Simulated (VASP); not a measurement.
# C (P6_3/mmc) in VASP: notebook

C is run at these levels: PBEsol+D3(BJ); tasks: single point.

Everything below comes from runs of VASP 6.6.1. Logs are shortened: lines on timing, memory, paths and dates and some standing lists are left out, and cuts for length are marked.

### 1 The cell of the first run

Symmetry: P6_3/mmc, No. 194, hexagonal system. Conventional cell: a = 2.320 Å, b = 2.320 Å, c = 6.677 Å, α = 90.00°, β = 90.00°, γ = 120.00°. C (site symmetry -6m2) has 3 C at 1.34 Å within 1.8 Å. C (site symmetry -6m2) has 3 C at 1.34 Å within 1.8 Å.

### 2 Single point, PBEsol+D3(BJ) (7.78 Å³/atom)

INCAR reads:

```
SYSTEM = C
PREC = Accurate
ENCUT = 520
EDIFF = 1E-6
ISMEAR = 0
SIGMA = 0.15
LREAL = .False.
LASPH = .True.
NELM = 100
ALGO = Normal
ISIF = 2
LWAVE = .False.
LCHARG = .False.
GGA = PS
IVDW = 12
NBANDS = 16
```

KPOINTS reads:

```
Automatic mesh
0
Gamma
  21 21 8
  0 0 0
```

POSCAR reads:

```
C
1.0
    2.3200716053      0.0000000000      0.0000000000
   -1.1600358027      2.0092409488      0.0000000000
    0.0000000000      0.0000000000      6.6767020657
C
4
Direct
    0.0000000000      0.0000000000      0.0025000000
    0.0000000000      0.0000000000      0.5025000000
    0.3333333333      0.6666666667      0.0025000000
    0.6666666667      0.3333333333      0.5025000000
```

Potentials or basis: VASP PAW PBE potentials, release 64 (C).

Command:

```
$ cat potpaw_PBE.64/C/POTCAR > POTCAR
$ mpirun -np 1 vasp_std > vasp.out
```

OUTCAR:

```text
SYSTEM = C
   PREC = Accurate
   ENCUT = 520
   EDIFF = 1E-6
   ISMEAR = 0
   LREAL = .False.
   LASPH = .True.
   NELM = 100
   ISIF = 2
   GGA = PS
   IVDW = 12
 IVDW          = 12

 ion  position               nearest neighbor table
   1  0.000  0.000  0.002-   3 1.34   3 1.34   3 1.34
   2  0.000  0.000  0.502-   4 1.34   4 1.34   4 1.34
   3  0.333  0.667  0.002-   1 1.34   1 1.34   1 1.34
   4  0.667  0.333  0.502-   2 1.34   2 1.34   2 1.34

  LATTYP: Found a hexagonal cell.
 ALAT       =     2.3200716053
 C/A-ratio  =     2.8778000000

  Lattice vectors:

 A1 = (   2.3200716053,   0.0000000000,   0.0000000000)
 A2 = (  -1.1600358027,   2.0092409488,   0.0000000000)
 A3 = (   0.0000000000,   0.0000000000,   6.6767020657)

Analysis of symmetry for initial positions (statically):
=====================================================================
 Subroutine PRICEL returns:
 Original cell was already a primitive cell.

 Routine SETGRP: Setting up the symmetry group for a
 hexagonal supercell.

 Subroutine GETGRP returns: Found 24 space group operations
 (whereof  6 operations were pure point group operations)
 out of a pool of 24 trial point group operations.

The static configuration has the point symmetry C_3v.
 The point group associated with its full space group is D_6h.

Analysis of symmetry for dynamics (positions and initial velocities):
=====================================================================
 Subroutine PRICEL returns:
 Original cell was already a primitive cell.

 Routine SETGRP: Setting up the symmetry group for a
 hexagonal supercell.

 Subroutine GETGRP returns: Found 24 space group operations
 (whereof  6 operations were pure point group operations)
 out of a pool of 24 trial point group operations.

The dynamic configuration has the point symmetry C_3v.
 The point group associated with its full space group is D_6h.

 Subroutine INISYM returns: Found 24 space group operations
 (whereof  6 operations are pure point group operations),
 and found     1 'primitive' translations

----------------------------------------------------------------------------------------

                                     Primitive cell

  volume of cell :      31.1240

  direct lattice vectors                    reciprocal lattice vectors
     2.320071605  0.000000000  0.000000000     0.431021180  0.248850194  0.000000000
    -1.160035803  2.009240949  0.000000000     0.000000000  0.497700388  0.000000000
     0.000000000  0.000000000  6.676702066     0.000000000  0.000000000  0.149774543

  length of vectors
     2.320071605  2.320071605  6.676702066     0.497700388  0.497700388  0.149774543

  position of ions in fractional coordinates (direct lattice)
     0.000000000  0.000000000  0.002500000
     0.000000000  0.000000000  0.502500000
     0.333333333  0.666666667  0.002500000
     0.666666667  0.333333333  0.502500000

  ion indices of the primitive-cell ions
   primitive index   ion index
                 1           1
                 2           2
                 3           3
                 4           4

----------------------------------------------------------------------------------------

 KPOINTS: Automatic mesh

Automatic generation of k-mesh.
 Grid dimensions read from file:
 generate k-points for:   21   21    8

 Generating k-lattice:

  Cartesian coordinates                     Fractional coordinates (reciprocal lattice)
     0.020524818  0.011850009  0.000000000     0.047619048  0.000000000  0.000000000
     0.000000000  0.023700018  0.000000000     0.000000000  0.047619048  0.000000000
     0.000000000  0.000000000  0.018721818     0.000000000  0.000000000  0.125000000

  Length of vectors
     0.023700018  0.023700018  0.018721818

  Shift w.r.t. Gamma in fractional coordinates (k-lattice)
     0.000000000  0.000000000  0.000000000

 Subroutine IBZKPT returns following result:
 ===========================================

 Found    240 irreducible k-points:

 Following reciprocal coordinates:
            Coordinates               Weight
  0.000000  0.000000  0.000000      1.000000
  0.047619  0.000000  0.000000      6.000000
  0.095238  0.000000  0.000000      6.000000
  0.142857  0.000000  0.000000      6.000000
  0.190476  0.000000  0.000000      6.000000
  0.238095  0.000000  0.000000      6.000000
[... 16 lines left out ...]
  0.142857  0.095238  0.000000     12.000000
  0.190476  0.095238  0.000000     12.000000
 [... further k-points ...]
   k-points           NKPTS =    240   k-points in BZ     NKDIM =    240   number of bands    NBANDS=     16
   number of dos      NEDOS =    301   number of ions     NIONS =      4
   total plane-waves  NPLWV =  16200
   dimension x,y,z NGX =    18 NGY =   18 NGZ =   50
   dimension x,y,z NGXF=    36 NGYF=   36 NGZF=  100
   ions per type =               4
   NGX,Y,Z   is equivalent  to a cutoff of  12.90, 12.90, 12.45 a.u.
   NGXF,Y,Z  is equivalent  to a cutoff of  25.80, 25.80, 24.90 a.u.
 SYSTEM =  C
   PREC   = accura    normal or accurate (medium, high low for compatibility)
   ISTART =      0    job   : 0-new  1-cont  2-samecut
   ICHARG =      2    charge: 1-file 2-atom 10-const
   ISPIN  =      1    spin polarized calculation?
   LNONCOLLINEAR =      F non collinear calculations
   LSORBIT =      F    spin-orbit coupling
   LASPH  =      T    aspherical Exc in radial PAW
   ENCUT  =  520.0 eV  38.22 Ry    6.18 a.u.   4.31  4.31 12.41*2*pi/ulx,y,z
   NELM   =    100;   NELMIN=  2; NELMDL= -5     # of ELM steps
   EDIFF  = 0.1E-05   stopping-criterion for ELM
   LREAL  =      F    real-space projection
   EDIFFG = 0.1E-04   stopping-criterion for IOM
   NSW    =      0    number of steps for IOM
   IBRION =     -1    ionic relax: 0-MD 1-quasi-New 2-CG
   NFREE  =      0    steps in history (QN), initial steepest desc. (CG)
   ISIF   =      2    stress and relaxation
   ISYM   =      2    0-nonsym 1-usesym 2-fastsym
   POTIM  = 0.5000    time-step for ionic-motion
   TEBEG  =    0.0;   TEEND  =   0.0 temperature during run
   PSTRESS=    0.0 pullay stress
   NELECT =      16.0000    total number of electrons
   NUPDOWN=      -1.0000    fix difference up-down
   EMIN   =  10.00;   EMAX   =-10.00  energy-range for DOS
   EFERMI =   0.00;   METHOD = LEGACY
   ISMEAR =     0;   SIGMA  =   0.15  broadening in eV -4-tet -1-fermi 0-gaus
   EFERMI_NEDOS =   21; number of points for ismear=-14 and -15
   IALGO  =     38    algorithm
   IMIX   =      4    mixing-type and parameters
     AMIX     =   0.40;   BMIX     =  1.00
     AMIX_MAG =   1.60;   BMIX_MAG =  1.00
  volume/ion in A,a.u.               =       7.78        52.51
  Fermi-wavevector in a.u.,A,eV,Ry     =   1.311444  2.478269 23.400454  1.719885
  Thomas-Fermi vector in A             =   2.441905
   LORBIT       =      0    0 simple, 1 ext, 2 COOP (PROOUT), +10 PAW based schemes
   GGA     = PS    functional components
   LHFCALC =     F    Hartree Fock is set to
   AEXX    =    0.0000 exact exchange contribution
   IVDW    =    12    specifies the selected vdW correction
   LEPSILON=     F    determine dielectric tensor
   LRPA    =     F    only Hartree local field effects (RPA)
 non-spin polarized calculation
 Gauss-broadening in eV      SIGMA  =   0.15
  energy-cutoff  :      520.00
  volume of cell :       31.12
 maximum number of plane-waves:       871
 NGX is ok and might be reduce to    18

 number of electron      15.9999999 magnetization

 Free energy of the ion-electron system (eV)
  ---------------------------------------------------
  ext. energy  EPLUGINS =         0.00000000
  ---------------------------------------------------
  free energy    TOTEN  =       -37.52116426 eV

  energy without entropy =      -37.52029238  energy(sigma->0) =      -37.52072832

 E-fermi :   5.7698     XC(G=0): -10.9476

 val. band max:        5.7696414524   @ k =   0.3333   0.3333   0.2500
 cond. band min:       5.7807911017   @ k =   0.3333   0.3333   0.3750
 fundamental gap:      0.0111496493
 Fermi energy:         5.7697646407

 k-point     1 :       0.0000    0.0000    0.0000
  band No.  band energies     occupation
      1     -15.3298      2.00000
      2     -15.0343      2.00000
      3      -4.0736      2.00000
      4      -2.1418      2.00000
      5       2.9264      2.00000
      6       2.9264      2.00000
[... 8 lines left out ...]
     15      19.5496      0.00000
     16      19.7440      0.00000

 k-point     2 :       0.0476    0.0000    0.0000
  band No.  band energies     occupation
      1     -15.2698      2.00000
      2     -14.9755      2.00000
      3      -3.9978      2.00000
      4      -2.0697      2.00000
      5       2.6862      2.00000
      6       2.7050      2.00000
[... 8 lines left out ...]
     15      19.2973      0.00000
     16      19.5059      0.00000

 k-point     3 :       0.0952    0.0000    0.0000
  band No.  band energies     occupation
      1     -15.0898      2.00000
      2     -14.7990      2.00000
      3      -3.7706      2.00000
      4      -1.8541      2.00000
      5       2.0105      2.00000
      6       2.0406      2.00000
[... 8 lines left out ...]
     15      18.5731      0.00000
     16      18.8283      0.00000

 k-point     4 :       0.1429    0.0000    0.0000
  band No.  band energies     occupation
      1     -14.7906      2.00000
      2     -14.5053      2.00000
      3      -3.3935      2.00000
      4      -1.4969      2.00000
      5       1.0036      2.00000
      6       1.0488      2.00000
[... 8 lines left out ...]
     15      17.6967      0.00000
     16      17.8138      0.00000
[... 324 lines left out ...]
 k-point    22 :       0.0952    0.0952    0.0000
  band No.  band energies     occupation
      1     -14.6114      2.00000
      2     -14.3296      2.00000
      3      -3.1682      2.00000
      4      -1.2838      2.00000
      5       0.6621      2.00000
      6       0.6904      2.00000
[... 8 lines left out ...]
     15      17.8803      0.00000
     16      17.9355      0.00000

 k-point    23 :       0.1429    0.0952    0.0000
  band No.  band energies     occupation
      1     -14.1949      2.00000
      2     -13.9203      2.00000
      3      -2.6453      2.00000
      4      -0.7913      2.00000
      5      -0.3674      2.00000
      6      -0.3210      2.00000
[... 8 lines left out ...]
     15      18.9109      0.00000
     16      18.9965      0.00000

 k-point    24 :       0.1905    0.0952    0.0000
  band No.  band energies     occupation
      1     -13.6616      2.00000
      2     -13.3966      2.00000
      3      -1.9799      2.00000
      4      -1.5914      2.00000
      5      -1.5199      2.00000
      6      -0.1684      2.00000
[... 8 lines left out ...]
     15      20.1231      0.00000
     16      20.3146      0.00000

 [... further k-points ...]

------------------------ aborting loop because EDIFF is reached ----------------------------------------

 Edisp (eV)   -0.40682

 E8    (eV) :    -0.1979

  FORCE on cell =-STRESS in cart. coord.  units (eV):
  Direction    XX          YY          ZZ          XY          YZ          ZX
  --------------------------------------------------------------------------------------
  -------------------------------------------------------------------------------------
  Total      18.84400    18.84400    -0.16914    -0.00000     0.00000     0.00000
  in kB     970.03676   970.03676    -8.70682    -0.00000     0.00000     0.00000
  external pressure =      643.79 kB  Pullay stress =        0.00 kB

 VOLUME and BASIS-vectors are now :
 -----------------------------------------------------------------------------
  energy-cutoff  :      520.00
  volume of cell :       31.12
      direct lattice vectors                 reciprocal lattice vectors
     2.320071605  0.000000000  0.000000000     0.431021180  0.248850194  0.000000000
    -1.160035803  2.009240949  0.000000000     0.000000000  0.497700388  0.000000000
     0.000000000  0.000000000  6.676702066     0.000000000  0.000000000  0.149774543

 POSITION                                       TOTAL-FORCE (eV/Angst)
 -----------------------------------------------------------------------------------
      0.00000      0.00000      0.01669        -0.000000      0.000000     -0.000000
      0.00000      0.00000      3.35504         0.000000     -0.000000      0.000000
     -0.00000      1.33949      0.01669        -0.000000      0.000000     -0.000000
      1.16004      0.66975      3.35504         0.000000      0.000000      0.000000
 -----------------------------------------------------------------------------------
    total drift:                                0.000000      0.000000     -0.000018

  FREE ENERGIE OF THE ION-ELECTRON SYSTEM (eV)
  ---------------------------------------------------
  free  energy   TOTEN  =       -37.9279866843 eV

  energy  without entropy=      -37.9271148040  energy(sigma->0) =      -37.92755074
```

It took 68 s on 1 thread of AMD EPYC 7R13 (Zen 3), shared host; peak memory 0.19 GiB.

What came out:

- Free energy: -37.9280 eV
- Pressure: 64.4 GPa
- Band gap on the k mesh: zero (bands 8 and 9 overlap by 0.03 eV)
- Dispersion energy per atom: -0.102 eV

Caveat: the stress differs along the axes, from -1 to 97 GPa; the PAW data sets were made with another functional, which shifts forces and pressure a little.

(Part 1 of 2 ends here.)
